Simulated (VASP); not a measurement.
# N2 in VASP: single point with HSE06

Aim: the single point of N2 with HSE06.

Everything below comes from runs of VASP 6.6.1. Logs are shortened: lines on timing, memory, paths and dates and some standing lists are left out, and cuts for length are marked.

## Step 1: The cell of the first run

The cell holds a molecule in a box, 2 atoms: a = 12.000 Å, b = 12.200 Å, c = 12.400 Å, α = 90.00°, β = 90.00°, γ = 90.00°.

## Step 2: Single point, HSE06

POSCAR reads:

```
N
1.0
   12.0000000000      0.0000000000      0.0000000000
    0.0000000000     12.2000000000      0.0000000000
    0.0000000000      0.0000000000     12.4000000000
N
2
Direct
    0.5000000000      0.5000000000      0.4560964151
    0.5000000000      0.5000000000      0.5439035849
```

INCAR.step1 reads:

```
SYSTEM = N
ALGO = Normal
EDIFF = 1E-5
ENCUT = 520
GGA = PE
GGA_COMPAT = .FALSE.
ISIF = 2
ISMEAR = 0
LASPH = .TRUE.
LREAL = .FALSE.
LWAVE = .TRUE.
NBANDS = 12
NELM = 120
NELMDL = -8
PREC = Accurate
SIGMA = 0.01
```

INCAR.step2 reads:

```
SYSTEM = N
ALGO = Normal
EDIFF = 1E-6
ENCUT = 520
GGA = PE
GGA_COMPAT = .FALSE.
HFSCREEN = 0.2079
ISIF = 2
ISMEAR = 0
ISTART = 1
LASPH = .TRUE.
LCHARG = .TRUE.
LELF = .TRUE.
LHFCALC = .TRUE.
LREAL = .FALSE.
LVHAR = .TRUE.
LWAVE = .FALSE.
NBANDS = 12
NELM = 120
PREC = Accurate
PRECFOCK = Normal
SIGMA = 0.01
```

KPOINTS reads:

```
k-points
0
G
  1 1 1
  0 0 0
```

Potentials or basis: VASP PAW PBE potentials, release 64 (N).

Run with:

```bash
$ cat potpaw_PBE.64/N/POTCAR > POTCAR
$ cp INCAR.step1 INCAR
$ mpirun -np 1 vasp_gam > vasp.out
$ cp INCAR.step2 INCAR
$ mpirun -np 1 vasp_gam > vasp.out
```

OUTCAR:

```text
SYSTEM = N
   EDIFF = 1E-6
   ENCUT = 520
   GGA = PE
   HFSCREEN = 0.2079
   ISIF = 2
   ISMEAR = 0
   ISTART = 1
   LASPH = .TRUE.
   LHFCALC = .TRUE.
   LREAL = .FALSE.
   NELM = 120
   PREC = Accurate
   PRECFOCK = Normal

 ion  position               nearest neighbor table
   1  0.500  0.500  0.456-   2 1.09
   2  0.500  0.500  0.544-   1 1.09

  LATTYP: Found a simple orthorhombic cell.
 ALAT       =    12.0000000000
 B/A-ratio  =     1.0166666667
 C/A-ratio  =     1.0333333333

  Lattice vectors:

 A1 = (  12.0000000000,   0.0000000000,   0.0000000000)
 A2 = (   0.0000000000,  12.2000000000,   0.0000000000)
 A3 = (   0.0000000000,   0.0000000000,  12.4000000000)

Analysis of symmetry for initial positions (statically):
=====================================================================
 Subroutine PRICEL returns:
 Original cell was already a primitive cell.

 Routine SETGRP: Setting up the symmetry group for a
 simple orthorhombic supercell.

 Subroutine GETGRP returns: Found  8 space group operations
 (whereof  8 operations were pure point group operations)
 out of a pool of  8 trial point group operations.

The static configuration has the point symmetry D_2h.

Analysis of symmetry for dynamics (positions and initial velocities):
=====================================================================
 Subroutine PRICEL returns:
 Original cell was already a primitive cell.

 Routine SETGRP: Setting up the symmetry group for a
 simple orthorhombic supercell.

 Subroutine GETGRP returns: Found  8 space group operations
 (whereof  8 operations were pure point group operations)
 out of a pool of  8 trial point group operations.

The dynamic configuration has the point symmetry D_2h.

 Subroutine INISYM returns: Found  8 space group operations
 (whereof  8 operations are pure point group operations),
 and found     1 'primitive' translations

----------------------------------------------------------------------------------------

                                     Primitive cell

  volume of cell :    1815.3600

  direct lattice vectors                    reciprocal lattice vectors
    12.000000000  0.000000000  0.000000000     0.083333333  0.000000000  0.000000000
[... 66 lines left out ...]
   IBRION =     -1    ionic relax: 0-MD 1-quasi-New 2-CG
   NFREE  =      0    steps in history (QN), initial steepest desc. (CG)
   ISIF   =      2    stress and relaxation
   ISYM   =      3    0-nonsym 1-usesym 2-fastsym
   POTIM  = 0.5000    time-step for ionic-motion
   TEBEG  =    0.0;   TEEND  =   0.0 temperature during run
   PSTRESS=    0.0 pullay stress
   NELECT =      10.0000    total number of electrons
   NUPDOWN=      -1.0000    fix difference up-down
   EMIN   =  10.00;   EMAX   =-10.00  energy-range for DOS
   EFERMI =   0.00;   METHOD = LEGACY
   ISMEAR =     0;   SIGMA  =   0.01  broadening in eV -4-tet -1-fermi 0-gaus
   EFERMI_NEDOS =   21; number of points for ismear=-14 and -15
   IALGO  =     38    algorithm
   IMIX   =      1    mixing-type and parameters
     AMIX     =   0.40;   BMIX     =  1.00
     AMIX_MAG =   1.60;   BMIX_MAG =  1.00
  volume/ion in A,a.u.               =     907.68      6125.33
  Fermi-wavevector in a.u.,A,eV,Ry     =   0.289126  0.546369  1.137364  0.083594
  Thomas-Fermi vector in A             =   1.146562
   LORBIT       =      0    0 simple, 1 ext, 2 COOP (PROOUT), +10 PAW based schemes
   GGA     = PE    functional components
   LHFCALC =     T    Hartree Fock is set to
   PRECFOCK=normal    Normal, Fast or Accurate (Low or Medium for compatibility)
   ENCUT4O =  -1.0   cutoff for four orbital integrals eV
   NKREDX  =     1    reduce k-point grid by
   NKREDY  =     1    reduce k-point grid by
   NKREDZ  =     1    reduce k-point grid by
   AEXX    =    0.2500 exact exchange contribution
   HFSCREEN=    0.2079 screening length (either q_TF or 0.3 A-1)
   HFSCREENC=   0.2079 screening length for correlation (either q_TF or 0.3 A-1)
   ENCUTFOCK=  -1.0 apply spherical cutoff to Coloumb kernel
   IVDW    =     0    specifies the selected vdW correction
   LEPSILON=     F    determine dielectric tensor
   LRPA    =     F    only Hartree local field effects (RPA)
 non-spin polarized calculation
 Gauss-broadening in eV      SIGMA  =   0.01
  energy-cutoff  :      520.00
  volume of cell :     1815.36
 maximum number of plane-waves:     24454
 NGX is ok and might be reduce to    90

 number of electron      10.0000001 magnetization

 Free energy of the ion-electron system (eV)
  ---------------------------------------------------
  ext. energy  EPLUGINS =         0.00000000
  ---------------------------------------------------
  free energy    TOTEN  =       -20.43474232 eV

  energy without entropy =      -20.43474232  energy(sigma->0) =      -20.43474232

 E-fermi : -11.5854     XC(G=0):  -0.4078

 val. band max:      -11.6601558384   @ k =   0.0000   0.0000   0.0000
 cond. band min:      -0.8502103943   @ k =   0.0000   0.0000   0.0000
 fundamental gap:     10.8099454441
 Fermi energy:       -11.5853511409

 k-point     1 :       0.0000    0.0000    0.0000
  band No.  band energies     occupation
      1     -31.3157      2.00000
      2     -15.0552      2.00000
      3     -12.8200      2.00000
      4     -12.8200      2.00000
      5     -11.6602      2.00000
      6      -0.8502      0.00000
      7      -0.8501      0.00000
      8      -0.1915      0.00000
      9       0.7291      0.00000
     10       0.7563      0.00000
     11       0.7587      0.00000
     12       0.7879      0.00000

------------------------ aborting loop because EDIFF is reached ----------------------------------------

  FORCE on cell =-STRESS in cart. coord.  units (eV):
  Direction    XX          YY          ZZ          XY          YZ          ZX
  --------------------------------------------------------------------------------------
  -------------------------------------------------------------------------------------
  Total       -0.0744133     -0.0725698      2.5343455      0.0000000      0.0000000      0.0000000
  in kB       -0.0656748     -0.0640478      2.2367304      0.0000000      0.0000000      0.0000000
  external PRESSURE =       0.7023360 kB  Pullay stress =       0.0000000 kB

 VOLUME and BASIS-vectors are now :
 -----------------------------------------------------------------------------
  energy-cutoff  :      520.00
  volume of cell :     1815.36
      direct lattice vectors                 reciprocal lattice vectors
    12.000000000  0.000000000  0.000000000     0.083333333  0.000000000  0.000000000
     0.000000000 12.200000000  0.000000000     0.000000000  0.081967213  0.000000000
     0.000000000  0.000000000 12.400000000     0.000000000  0.000000000  0.080645161

 POSITION                                       TOTAL-FORCE (eV/Angst)
 -----------------------------------------------------------------------------------
      6.00000      6.10000      5.65560        -0.000000      0.000000     -2.432138
      6.00000      6.10000      6.74440         0.000000      0.000000      2.432138
 -----------------------------------------------------------------------------------
    total drift:                                0.000000      0.000000      0.000000

  FREE ENERGIE OF THE ION-ELECTRON SYSTEM (eV)
  ---------------------------------------------------
  free  energy   TOTEN  =       -20.4347423158 eV

  energy  without entropy=      -20.4347423158  energy(sigma->0) =      -20.43474232
```

OUTCAR.step1:

```text
SYSTEM = N
   EDIFF = 1E-5
   ENCUT = 520
   GGA = PE
   ISIF = 2
   ISMEAR = 0
[... 214 lines left out ...]
 -----------------------------------------------------------------------------------
      6.00000      6.10000      5.65560         0.000000      0.000000     -4.045230
      6.00000      6.10000      6.74440         0.000000      0.000000      4.045230
 -----------------------------------------------------------------------------------
    total drift:                                0.000000     -0.000000      0.000000

  FREE ENERGIE OF THE ION-ELECTRON SYSTEM (eV)
  ---------------------------------------------------
  free  energy   TOTEN  =       -16.6041238307 eV

  energy  without entropy=      -16.6041238307  energy(sigma->0) =      -16.60412383
```

Wall time 2.7 min (1 thread of Intel Xeon 8481C, shared host); peak memory 1.4 GiB.

Results:

```
Free energy                     : -20.4347 eV
Largest force                   : 2.432 eV/Å
Gap between the frontier levels : 10.81 eV
```

Forces in eV/Å, atoms in the order of the input:
```
N    0.000  0.000 -2.432
N    0.000  0.000  2.432
```

Levels at points of the mesh, in eV from the valence-band top:
| k point | band 1 | band 2 | band 3 | band 4 | band 5 | band 6 | band 7 | band 8 | band 9 | band 10 |
| --- | --- | --- | --- | --- | --- | --- | --- | --- | --- | --- |
| (0.00, 0.00, 0.00) | -19.66 | -3.39 | -1.16 | -1.16 | 0.00 | 10.81 | 10.81 | 11.47 | 12.39 | 12.42 |

Caveat: the standard files for N, O and F lose accuracy on very short bonds; the PAW data sets were made with another functional, which shifts forces and pressure a little.
